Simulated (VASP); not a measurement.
# Ag in VASP: further runs, part 3 of 3

VASP 6.6.1.

### 6 Single point, r2SCAN (strain -0.050 along x and y, +0.025 along z)

File POSCAR:

```
Ag
1.0
    0.0000000000      1.9409450000      2.0941775000
    1.9409450000      0.0000000000      2.0941775000
    1.9409450000      1.9409450000      0.0000000000
Ag
1
Direct
    0.0000000000      0.0000000000      0.0000000000
```

File INCAR.step1:

```
ALGO = Normal
EDIFF = 1E-4
ENCUT = 520
GGA = PE
ISMEAR = 0
LASPH = True
LCHARG = False
LREAL = False
LWAVE = True
NBANDS = 12
NELM = 100
PREC = Accurate
SIGMA = 0.15
```

File INCAR.step2:

```
ALGO = Normal
EDIFF = 1E-6
ENCUT = 520
ISIF = 2
ISMEAR = 0
ISTART = 1
LASPH = True
LCHARG = False
LMIXTAU = True
LREAL = False
LWAVE = False
METAGGA = R2SCAN
NBANDS = 12
NELM = 100
PREC = Accurate
SIGMA = 0.15
```

File KPOINTS:

```
k-points
0
Gamma
  20 20 20
```

Potentials or basis: VASP PAW PBE potentials, release 64 (Ag).

Launch:

```bash
> cat potpaw_PBE.64/Ag/POTCAR > POTCAR
> cp INCAR.step1 INCAR
> mpirun -np 1 vasp_std > vasp.out
> cp INCAR.step2 INCAR
> mpirun -np 1 vasp_std > vasp.out
```

OUTCAR:

```text
EDIFF = 1E-6
   ENCUT = 520
   ISIF = 2
   ISMEAR = 0
   ISTART = 1
   LASPH = True
   LREAL = False
   METAGGA = R2SCAN
   NELM = 100
   PREC = Accurate

 ion  position               nearest neighbor table
   1  0.000  0.000  0.000-

  LATTYP: Found a body centered tetragonal cell.
 ALAT       =     2.7449107428
 C/A-ratio  =     1.5258620015

  Lattice vectors:

 A1 = (  -1.9409450000,   0.0000000000,   2.0941775000)
 A2 = (   1.9409450000,   0.0000000000,   2.0941775000)
 A3 = (   0.0000000000,   1.9409450000,  -2.0941775000)

Analysis of symmetry for initial positions (statically):
=====================================================================
 Subroutine PRICEL returns:
 Original cell was already a primitive cell.

 Routine SETGRP: Setting up the symmetry group for a
 body centered tetragonal supercell.

 Subroutine GETGRP returns: Found 16 space group operations
 (whereof 16 operations were pure point group operations)
 out of a pool of 16 trial point group operations.

The static configuration has the point symmetry D_4h.

Analysis of symmetry for dynamics (positions and initial velocities):
=====================================================================
 Subroutine PRICEL returns:
 Original cell was already a primitive cell.

 Routine SETGRP: Setting up the symmetry group for a
 body centered tetragonal supercell.

 Subroutine GETGRP returns: Found 16 space group operations
 (whereof 16 operations were pure point group operations)
 out of a pool of 16 trial point group operations.

The dynamic configuration has the point symmetry D_4h.

 Subroutine INISYM returns: Found 16 space group operations
 (whereof 16 operations are pure point group operations),
 and found     1 'primitive' translations

----------------------------------------------------------------------------------------

                                     Primitive cell
[... 114 lines left out ...]
   METAGGA = R2SCAN    functional components
   LHFCALC =     F    Hartree Fock is set to
   AEXX    =    0.0000 exact exchange contribution
   IVDW    =     0    specifies the selected vdW correction
   LEPSILON=     F    determine dielectric tensor
   LRPA    =     F    only Hartree local field effects (RPA)
 non-spin polarized calculation
 Gauss-broadening in eV      SIGMA  =   0.15
  energy-cutoff  :      520.00
  volume of cell :       15.78
 maximum number of plane-waves:       443
 NGX is ok and might be reduce to    24
   NGX = 11   NGY = 11   NGZ = 11

 number of electron      10.9999999 magnetization

 Free energy of the ion-electron system (eV)
  ---------------------------------------------------
  ext. energy  EPLUGINS =         0.00000000
  ---------------------------------------------------
  free energy    TOTEN  =       -21.29493581 eV

  energy without entropy =      -21.29268597  energy(sigma->0) =      -21.29381089

 E-fermi :   9.6057     XC(G=0): -13.5185

 val. band max:        9.5954077692   @ k =   0.5000   0.1500   0.3500
 cond. band min:       9.6189624953   @ k =  -0.3500   0.1500   0.1000
 fundamental gap:      0.0235547261
 Fermi energy:         9.6056895788

 k-point     1 :       0.0000    0.0000    0.0000
  band No.  band energies     occupation
      1       0.9790      2.00000
      2       3.7339      2.00000
      3       4.3143      2.00000
      4       4.3143      2.00000
      5       4.9853      2.00000
      6       5.5888      2.00000
      7      26.4735      0.00000
      8      29.7407      0.00000
      9      31.0422      0.00000
     10      31.0422      0.00000
     11      35.7214      0.00000
     12      37.0854      0.00000
[... 331 lines left out ...]
 k-point    24 :      -0.3500    0.0500    0.0000
  band No.  band energies     occupation
      1       2.4708      2.00000
      2       3.9141      2.00000
      3       4.4568      2.00000
      4       5.7055      2.00000
      5       5.7922      2.00000
      6       7.1018      2.00000
      7      17.0402      0.00000
      8      25.4274      0.00000
      9      28.7943      0.00000
     10      31.3670      0.00000
     11      33.7044      0.00000
     12      35.0692      0.00000

 [... further k-points ...]

------------------------ aborting loop because EDIFF is reached ----------------------------------------

  FORCE on cell =-STRESS in cart. coord.  units (eV):
  Direction    XX          YY          ZZ          XY          YZ          ZX
  --------------------------------------------------------------------------------------
  -------------------------------------------------------------------------------------
  Total        1.4360397      1.4360397      0.9330469      0.0000000     -0.0000000      0.0000000
  in kB      145.8166368    145.8166368     94.7423423      0.0000000     -0.0000000      0.0000000
  external PRESSURE =     128.7918720 kB  Pullay stress =       0.0000000 kB

 VOLUME and BASIS-vectors are now :
 -----------------------------------------------------------------------------
  energy-cutoff  :      520.00
  volume of cell :       15.78
      direct lattice vectors                 reciprocal lattice vectors
     0.000000000  1.940945000  2.094177500    -0.257606475  0.257606475  0.238757221
     1.940945000  0.000000000  2.094177500     0.257606475 -0.257606475  0.238757221
     1.940945000  1.940945000  0.000000000     0.257606475  0.257606475 -0.238757221

 POSITION                                       TOTAL-FORCE (eV/Angst)
 -----------------------------------------------------------------------------------
      0.00000      0.00000      0.00000        -0.000000     -0.000000      0.000000
 -----------------------------------------------------------------------------------
    total drift:                               -0.000000     -0.000000     -0.000000

  FREE ENERGIE OF THE ION-ELECTRON SYSTEM (eV)
  ---------------------------------------------------
  free  energy   TOTEN  =       -21.2949358124 eV

  energy  without entropy=      -21.2926859664  energy(sigma->0) =      -21.29381089
```

OSZICAR.step1:

```text
N       E                     dE             d eps       ncg     rms          rms(c)
DAV:   1     0.529962488361E+02    0.52996E+02   -0.55420E+03 15504   0.839E+02
DAV:   2    -0.207545766314E+01   -0.55072E+02   -0.52296E+02 17956   0.199E+02
DAV:   3    -0.289540429831E+01   -0.81995E+00   -0.81940E+00 18144   0.254E+01
DAV:   4    -0.289784754702E+01   -0.24432E-02   -0.24432E-02 17700   0.145E+00
DAV:   5    -0.289786541326E+01   -0.17866E-04   -0.17867E-04 17696   0.110E-01    0.651E+00
DAV:   6    -0.263727652785E+01    0.26059E+00   -0.93082E-01 17200   0.883E+00    0.406E+00
DAV:   7    -0.262480089464E+01    0.12476E-01   -0.16711E-02 17820   0.120E+00    0.217E+00
DAV:   8    -0.262104709256E+01    0.37538E-02   -0.73414E-04 17500   0.198E-01    0.115E-01
DAV:   9    -0.262105234189E+01   -0.52493E-05   -0.75584E-06 10092   0.234E-02
   1 F= -.26210523E+01 E0= -.26197848E+01  d E =-.253516E-02
```

Wall time 4.1 min (1 thread of AMD EPYC 9R45 (Zen 5), shared host); peak memory 0.2 GiB.

What came out:

```
Free energy            : -21.2949 eV
Pressure               : 12.9 GPa
Band gap on the k mesh : zero (an odd number of electrons rules out a gap without spin polarisation)
```

Levels at points of the mesh, in eV from the Fermi level:
```
           k point  band 4  band 5  band 6  band 7  band 8  band 9
(0.00, 0.00, 0.00)   -5.29   -4.62   -4.02   16.87   20.14   21.44
(0.50, 0.00, 0.00)   -3.48   -3.26   -0.60    4.16   15.64   18.98
(0.50, 0.50, 0.00)   -3.15   -3.15    0.70    6.26   12.52   12.52
(0.50, 0.00, 0.50)   -3.34   -2.88    2.11    8.27   11.00   11.18
```

Caveat: the cell differs from its parent crystal (strain -0.050 along x and y, +0.025 along z); the stress differs along the axes, from 9 to 15 GPa; the PAW data sets were made with another functional, which shifts forces and pressure a little.

### 7 The runs side by side

| cell | gap on the mesh (eV) | pressure (GPa) |
| --- | --- | --- |
| a = 3.034 Å, angles 60.0°, 1 atom | none | -9.4 |
| a = 2.781, b = 2.781, c = 2.745 Å, angles 60.4, 60.4, 59.1°, 1 atom | none | 22.4 |
| a = 2.818, b = 2.818, c = 2.745 Å, angles 60.9, 60.9, 58.3°, 1 atom | none | 17.2 |
| a = 2.781, b = 2.781, c = 2.817 Å, angles 59.6, 59.6, 60.9°, 1 atom | none | 17.0 |
| a = 2.855, b = 2.855, c = 2.745 Å, angles 61.3, 61.3, 57.5°, 1 atom | none | 12.9 |

Alike in all rows: task single point; level r2SCAN; potentials or basis VASP PAW PBE potentials, release 64 (Ag); no spin polarisation; k mesh 20 × 20 × 20; cutoff (eV) 520; smearing gaussian 0.15 eV.

Caveats: the PAW data sets were made with another functional, which shifts forces and pressure a little; the cell stands under pressure (at least some runs); the cell stands under tension (at least some runs); the stress differs along the axes, from 9 to 15 GPa (at least some runs).

Absolute energies hang on the potentials; compare differences alone.

The gap in the log of VASP goes by the Fermi energy; the results here count the filled bands.